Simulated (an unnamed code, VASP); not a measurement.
**EuS: VASP beside the unnamed code**

The input INCAR:

```
PREC     = Accurate       # precision mode
ENCUT    = 600            # plane-wave cutoff, eV
EDIFF    = 1E-6           # SCF threshold, eV
ISMEAR   = -1             # smearing method
SIGMA    = 0.1            # smearing width, eV
LREAL    = F              # projectors in reciprocal space
LASPH    = T              # aspherical terms in the spheres
NELM     = 200            # most SCF steps
ALGO     = Normal         # electronic algorithm
ISIF     = 2              # what is computed and relaxed
LWAVE    = F              # write WAVECAR
LCHARG   = F              # write CHGCAR
ISPIN    = 2              # spin polarisation
MAGMOM   = 9.1 0          # initial moments
LORBIT   = 11             # projections on sites
LMAXMIX  = 6              # l up to which the mixer works
LDAU     = T              # DFT+U
LDAUTYPE = 2            
LDAUL    = 3 -1           # shell
LDAUU    = 4.5 0          # U, eV
LDAUJ    = 0 0          
LDAUPRINT= 1            
GGA      = PE             # functional
NBANDS   = 22             # bands
GGA_COMPAT= F
```

KPOINTS

```
Automatic mesh
0
Gamma
  10 10 10
```

The input POSCAR:

```
EuS
1.0
    4.2122350000      0.0000000000      0.0000000000
    2.1061175000      3.6479025167      0.0000000000
    2.1061175000      1.2159675056      3.4392754756
Eu S
1 1
Direct
    0.0000000000      0.0000000000      0.0000000000
    0.5000000000      0.5000000000      0.5000000000
```

Input for the unnamed code:

```yaml
crystal:
  lattice:
    a: 4.212235
    b: 4.212235
    c: 4.212235
    alpha: 60.0
    beta: 60.0
    gamma: 60.0
  atoms:
    - { symbol: Eu, position: [0.0, 0.0, 0.0] }
    - { symbol: S, position: [0.5, 0.5, 0.5] }
basis:
  ecutwfc: 470.0
kpoints:
  mp_grid:
    grid: [10, 10, 10]
hamiltonian:
  hubbard:
    - { species: Eu, l: f, u_eff: 4.5 }
magnetization:
  spin_polarized: true
  per_species:
    Eu: 9.1
scf:
  occupations:
    method: fermi_dirac
    width: 0.1
output:
  eigenvalues: true
```

Alike in both runs: task single point; functional PBE; k mesh 10 × 10 × 10; occupations fermi-dirac, width 0.1 eV; collinear spin; Hubbard terms Eu f U = 4.5 eV.

|  | VASP | unnamed code |
| --- | --- | --- |
| version | VASP 6.6.1 | unnamed code |
| potentials or method | VASP PAW PBE potentials, release 64 (Eu, S), cutoff 600 eV | plane waves, PAW |
| valence electrons in the cell | 23 | 23 |

|  | VASP | unnamed code | unnamed code less VASP |
| --- | --- | --- | --- |
| gap on the k mesh at the Fermi level (eV) | none | none | - |
| net moment per atom (μB) | 3.50 | 3.50 | 0.000 |
| size of the moment on the site where the two differ most (μB) | 6.70 | 6.85 | +0.156 |

Site moments also hang on the region over which each program counts them. The programs project onto different local orbitals, so the same U acts differently, and such runs can settle in different states. A gap of «none» marks a metal or a gap that the smearing closes. The unnamed code's warnings: given moment on shells, stability check not made.

Spin-orbit coupling is off throughout.
